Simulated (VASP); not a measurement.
# MgO (P6/mmm) in VASP: single point with PBE

Aim: the single point of MgO with PBE.

Program: VASP 6.6.1. These are calculated values, not measurements. Logs are shortened: lines on timing, memory, paths and dates and some standing lists are left out, and cuts for length are marked.

## (1) The cell of the first run

It takes space group P6/mmm (No. 191, hexagonal). The conventional cell has a = 3.816 Å, b = 3.816 Å, c = 4.395 Å, α = 90.00°, β = 90.00°, γ = 120.00°. Within 2.9 Å of Mg (site symmetry 6/mmm) lie 2 Mg at 2.20 Å. Mg (site symmetry 6/mmm) has 2 Mg at 2.20 Å and 6 O at 2.20 Å within 2.9 Å. Within 2.9 Å of O (site symmetry -6m2) lie 3 Mg at 2.20 Å and 3 O at 2.20 Å.

The cell was generated, and may not be a known phase.

## (2) Single point, PBE

INCAR reads:

```
  ALGO = Normal
  EDIFF = 1E-6
  ENCUT = 600
  GGA = PE
  GGA_COMPAT = False
  ISIF = 2
  ISMEAR = 0
  LASPH = True
  LCHARG = True
  LELF = True
  LREAL = False
  LVHAR = True
  LWAVE = False
  NBANDS = 16
  NELM = 120
  PREC = Accurate
  SIGMA = 0.1
```

KPOINTS reads:

```
k-points
0
Gamma
  6 6 4
```

POSCAR reads:

```
MgO
1.0
    3.8164736400      0.0000000000      0.0000000000
   -1.9082368200      3.3051631300      0.0000000000
    0.0000000000      0.0000000000      4.3952681500
Mg O
2 2
Direct
    0.0000000000      0.0000000000      0.5000000000
    0.0000000000      0.0000000000      0.0000000000
    0.3333333300      0.6666666700      0.0000000000
    0.6666666700      0.3333333300      0.0000000000
```

Potentials or basis: VASP PAW PBE potentials, release 64 (Mg, O).

Run with:

```
$ cat potpaw_PBE.64/Mg/POTCAR potpaw_PBE.64/O/POTCAR > POTCAR
$ mpirun -np 1 vasp_std > vasp.out
```

OUTCAR:

```text
EDIFF = 1E-6
   ENCUT = 600
   GGA = PE
   ISIF = 2
   ISMEAR = 0
   LASPH = True
   LREAL = False
   NELM = 120
   PREC = Accurate

 ion  position               nearest neighbor table
   1  0.000  0.000  0.500-   2 2.20   2 2.20
   2  0.000  0.000  0.000-   1 2.20   1 2.20   4 2.20   3 2.20   4 2.20   3 2.20   4 2.20   3 2.20

   3  0.333  0.667  0.000-   2 2.20   2 2.20   2 2.20
   4  0.667  0.333  0.000-   2 2.20   2 2.20   2 2.20

  LATTYP: Found a hexagonal cell.
 ALAT       =     3.8164736400
 C/A-ratio  =     1.1516568866

  Lattice vectors:

 A1 = (   3.8164736400,   0.0000000000,   0.0000000000)
 A2 = (  -1.9082368200,   3.3051631300,   0.0000000000)
 A3 = (   0.0000000000,   0.0000000000,   4.3952681500)

Analysis of symmetry for initial positions (statically):
=====================================================================
 Subroutine PRICEL returns:
 Original cell was already a primitive cell.

 Routine SETGRP: Setting up the symmetry group for a
 hexagonal supercell.

 Subroutine GETGRP returns: Found 24 space group operations
 (whereof 24 operations were pure point group operations)
 out of a pool of 24 trial point group operations.

The static configuration has the point symmetry D_6h.

Analysis of symmetry for dynamics (positions and initial velocities):
=====================================================================
 Subroutine PRICEL returns:
 Original cell was already a primitive cell.

 Routine SETGRP: Setting up the symmetry group for a
 hexagonal supercell.

 Subroutine GETGRP returns: Found 24 space group operations
 (whereof 24 operations were pure point group operations)
 out of a pool of 24 trial point group operations.

The dynamic configuration has the point symmetry D_6h.

 Subroutine INISYM returns: Found 24 space group operations
 (whereof 24 operations are pure point group operations),
 and found     1 'primitive' translations

----------------------------------------------------------------------------------------

                                     Primitive cell

  volume of cell :      55.4422

  direct lattice vectors                    reciprocal lattice vectors
     3.816473640  0.000000000  0.000000000     0.262021985  0.151278464  0.000000000
    -1.908236820  3.305163130  0.000000000     0.000000000  0.302556927  0.000000000
     0.000000000  0.000000000  4.395268150     0.000000000  0.000000000  0.227517404

  length of vectors
     3.816473640  3.816473644  4.395268150     0.302556927  0.302556927  0.227517404

  position of ions in fractional coordinates (direct lattice)
     0.000000000  0.000000000  0.500000000
     0.000000000  0.000000000  0.000000000
     0.333333330  0.666666670  0.000000000
     0.666666670  0.333333330  0.000000000

  ion indices of the primitive-cell ions
   primitive index   ion index
                 1           1
                 2           2
                 3           3
                 4           4

----------------------------------------------------------------------------------------

 KPOINTS: k-points

Automatic generation of k-mesh.
 Grid dimensions read from file:
 generate k-points for:    6    6    4

 Generating k-lattice:

  Cartesian coordinates                     Fractional coordinates (reciprocal lattice)
     0.043670331  0.025213077  0.000000000     0.166666667  0.000000000  0.000000000
     0.000000000  0.050426155  0.000000000     0.000000000  0.166666667  0.000000000
     0.000000000  0.000000000  0.056879351     0.000000000  0.000000000  0.250000000

  Length of vectors
     0.050426155  0.050426155  0.056879351

  Shift w.r.t. Gamma in fractional coordinates (k-lattice)
     0.000000000  0.000000000  0.000000000

 Subroutine IBZKPT returns following result:
 ===========================================

 Found     21 irreducible k-points:

 Following reciprocal coordinates:
            Coordinates               Weight
  0.000000  0.000000  0.000000      1.000000
  0.166667  0.000000  0.000000      6.000000
  0.333333  0.000000  0.000000      6.000000
  0.500000  0.000000  0.000000      3.000000
  0.166667  0.166667  0.000000      6.000000
  0.333333  0.166667  0.000000     12.000000
[... 13 lines left out ...]
  0.333333  0.166667  0.500000     12.000000
  0.333333  0.333333  0.500000      2.000000
   k-points           NKPTS =     21   k-points in BZ     NKDIM =     21   number of bands    NBANDS=     16
   number of dos      NEDOS =    301   number of ions     NIONS =      4
   total plane-waves  NPLWV =  32400
   dimension x,y,z NGX =    30 NGY =   30 NGZ =   36
   dimension x,y,z NGXF=    60 NGYF=   60 NGZF=   72
   ions per type =               2   2
   NGX,Y,Z   is equivalent  to a cutoff of  13.07, 13.07, 13.62 a.u.
   NGXF,Y,Z  is equivalent  to a cutoff of  26.14, 26.14, 27.23 a.u.
 SYSTEM =  unknown system
   PREC   = accura    normal or accurate (medium, high low for compatibility)
   ISTART =      0    job   : 0-new  1-cont  2-samecut
   ICHARG =      2    charge: 1-file 2-atom 10-const
   ISPIN  =      1    spin polarized calculation?
   LNONCOLLINEAR =      F non collinear calculations
   LSORBIT =      F    spin-orbit coupling
   LASPH  =      T    aspherical Exc in radial PAW
   ENCUT  =  600.0 eV  44.10 Ry    6.64 a.u.   7.62  7.62  8.78*2*pi/ulx,y,z
   NELM   =    120;   NELMIN=  2; NELMDL= -5     # of ELM steps
   EDIFF  = 0.1E-05   stopping-criterion for ELM
   LREAL  =      F    real-space projection
   EDIFFG = 0.1E-04   stopping-criterion for IOM
   NSW    =      0    number of steps for IOM
   IBRION =     -1    ionic relax: 0-MD 1-quasi-New 2-CG
   NFREE  =      0    steps in history (QN), initial steepest desc. (CG)
   ISIF   =      2    stress and relaxation
   ISYM   =      2    0-nonsym 1-usesym 2-fastsym
   POTIM  = 0.5000    time-step for ionic-motion
   TEBEG  =    0.0;   TEEND  =   0.0 temperature during run
   PSTRESS=    0.0 pullay stress
   NELECT =      16.0000    total number of electrons
   NUPDOWN=      -1.0000    fix difference up-down
   EMIN   =  10.00;   EMAX   =-10.00  energy-range for DOS
   EFERMI =   0.00;   METHOD = LEGACY
   ISMEAR =     0;   SIGMA  =   0.10  broadening in eV -4-tet -1-fermi 0-gaus
   EFERMI_NEDOS =   21; number of points for ismear=-14 and -15
   IALGO  =     38    algorithm
   IMIX   =      4    mixing-type and parameters
     AMIX     =   0.40;   BMIX     =  1.00
     AMIX_MAG =   1.60;   BMIX_MAG =  1.00
  volume/ion in A,a.u.               =      13.86        93.54
  Fermi-wavevector in a.u.,A,eV,Ry     =   1.081852  2.044404 15.924319  1.170404
  Thomas-Fermi vector in A             =   2.217879
   LORBIT       =      0    0 simple, 1 ext, 2 COOP (PROOUT), +10 PAW based schemes
   GGA     = PE    functional components
   LHFCALC =     F    Hartree Fock is set to
   AEXX    =    0.0000 exact exchange contribution
   IVDW    =     0    specifies the selected vdW correction
   LEPSILON=     F    determine dielectric tensor
   LRPA    =     F    only Hartree local field effects (RPA)
 non-spin polarized calculation
 Gauss-broadening in eV      SIGMA  =   0.10
  energy-cutoff  :      600.00
  volume of cell :       55.44
 maximum number of plane-waves:      1871
   NGX = 15   NGY = 15   NGZ = 17

 number of electron      15.9999997 magnetization

 Free energy of the ion-electron system (eV)
  ---------------------------------------------------
  ext. energy  EPLUGINS =         0.00000000
  ---------------------------------------------------
  free energy    TOTEN  =       -11.78091313 eV

  energy without entropy =      -11.76346513  energy(sigma->0) =      -11.77218913

 E-fermi :   2.8399     XC(G=0):  -9.4306

 val. band max:        2.7550093418   @ k =   0.1667   0.1667   0.2500
 cond. band min:       2.9009842693   @ k =   0.3333   0.1667   0.0000
 fundamental gap:      0.1459749275
 Fermi energy:         2.8398872095

 k-point     1 :       0.0000    0.0000    0.0000
  band No.  band energies     occupation
      1     -15.8513      2.00000
      2     -12.4965      2.00000
      3      -1.3657      2.00000
      4      -1.3282      2.00000
      5      -1.3282      2.00000
      6      -0.4559      2.00000
[... 8 lines left out ...]
     15      13.2511      0.00000
     16      13.4874      0.00000

 k-point     2 :       0.1667    0.0000    0.0000
  band No.  band energies     occupation
      1     -15.6780      2.00000
      2     -12.7511      2.00000
      3      -1.5858      2.00000
      4      -1.4090      2.00000
      5      -1.1574      2.00000
      6      -0.2924      2.00000
[... 8 lines left out ...]
     15      12.9233      0.00000
     16      12.9252      0.00000

 k-point     3 :       0.3333    0.0000    0.0000
  band No.  band energies     occupation
      1     -15.2170      2.00000
      2     -13.3602      2.00000
      3      -1.9805      2.00000
      4      -1.9377      2.00000
      5      -0.5969      2.00000
      6       0.7716      2.00000
[... 8 lines left out ...]
     15      12.4592      0.00000
     16      13.3775      0.00000

 k-point     4 :       0.5000    0.0000    0.0000
  band No.  band energies     occupation
      1     -14.8224      2.00000
      2     -13.8226      2.00000
      3      -2.2136      2.00000
      4      -2.1424      2.00000
      5      -0.0997      2.00000
      6       0.8756      2.00000
[... 8 lines left out ...]
     15      12.3789      0.00000
     16      14.5122      0.00000
[... 267 lines left out ...]
 k-point    19 :       0.1667    0.1667    0.5000
  band No.  band energies     occupation
      1     -15.3302      2.00000
      2     -13.1734      2.00000
      3      -2.2043      2.00000
      4      -2.1407      2.00000
      5      -0.9096      2.00000
      6       1.0956      2.00000
[... 8 lines left out ...]
     15      13.2595      0.00000
     16      13.2634      0.00000

 k-point    20 :       0.3333    0.1667    0.5000
  band No.  band energies     occupation
      1     -14.8209      2.00000
      2     -13.7822      2.00000
      3      -2.7873      2.00000
      4      -1.1063      2.00000
      5      -0.6817      2.00000
      6       0.3614      2.00000
[... 8 lines left out ...]
     15      12.8180      0.00000
     16      15.4519      0.00000

 k-point    21 :       0.3333    0.3333    0.5000
  band No.  band energies     occupation
      1     -14.3133      2.00000
      2     -14.3133      2.00000
      3      -3.1897      2.00000
      4      -0.2226      2.00000
      5      -0.2226      2.00000
      6       0.4639      2.00000
[... 8 lines left out ...]
     15      14.9423      0.00000
     16      15.3960      0.00000

------------------------ aborting loop because EDIFF is reached ----------------------------------------

  FORCE on cell =-STRESS in cart. coord.  units (eV):
  Direction    XX          YY          ZZ          XY          YZ          ZX
  --------------------------------------------------------------------------------------
  -------------------------------------------------------------------------------------
  Total       -1.8899568     -1.8899568     14.0637034      0.0000000      0.0000000      0.0000000
  in kB      -54.6162541    -54.6162543    406.4150107      0.0000000      0.0000000      0.0000000
  external PRESSURE =      99.0608341 kB  Pullay stress =       0.0000000 kB

 VOLUME and BASIS-vectors are now :
 -----------------------------------------------------------------------------
  energy-cutoff  :      600.00
  volume of cell :       55.44
      direct lattice vectors                 reciprocal lattice vectors
     3.816473640  0.000000000  0.000000000     0.262021985  0.151278464  0.000000000
    -1.908236820  3.305163130  0.000000000     0.000000000  0.302556927  0.000000000
     0.000000000  0.000000000  4.395268150     0.000000000  0.000000000  0.227517404

 POSITION                                       TOTAL-FORCE (eV/Angst)
 -----------------------------------------------------------------------------------
      0.00000      0.00000      2.19763        -0.000000      0.000000     -0.000000
      0.00000      0.00000      0.00000        -0.000000      0.000000     -0.000000
     -0.00000      2.20344      0.00000        -0.000000     -0.000000      0.000000
      1.90824      1.10172      0.00000         0.000000      0.000000     -0.000000
 -----------------------------------------------------------------------------------
    total drift:                               -0.000000      0.000000     -0.000000

  FREE ENERGIE OF THE ION-ELECTRON SYSTEM (eV)
  ---------------------------------------------------
  free  energy   TOTEN  =       -11.7809131344 eV

  energy  without entropy=      -11.7634651260  energy(sigma->0) =      -11.77218913
```

It took 18 s on 1 thread of AMD EPYC 7R13 (Zen 3), shared host; peak memory 0.15 GiB.

Results:

```
Free energy            : -11.7809 eV
Pressure               : 9.9 GPa
Band gap on the k mesh : zero (bands 8 and 9 overlap by 1.11 eV)
```

Stress tensor (GPa, compression positive):
```
-5.46  0.00  0.00
 0.00 -5.46  0.00
 0.00  0.00 40.64
```

Levels at points of the mesh, in eV from the Fermi level:
| k point | band 5 | band 6 | band 7 | band 8 | band 9 | band 10 | band 11 | band 12 |
| --- | --- | --- | --- | --- | --- | --- | --- | --- |
| (0.00, 0.00, 0.00) | -4.17 | -3.30 | -1.24 | -1.24 | -0.77 | 4.69 | 5.69 | 7.76 |
| (0.50, 0.00, 0.00) | -2.94 | -1.96 | -1.04 | 0.17 | 0.18 | 1.37 | 3.45 | 6.24 |
| (0.00, 0.00, 0.50) | -4.13 | -1.19 | -1.19 | -0.88 | 0.57 | 1.14 | 7.19 | 7.19 |
| (0.50, 0.00, 0.50) | -3.74 | -2.90 | -0.87 | 0.18 | 0.19 | 3.19 | 3.36 | 5.05 |

Caveat: the stress differs along the axes, from -5 to 41 GPa.

The gap in the log of VASP goes by the Fermi energy; the results here count the filled bands.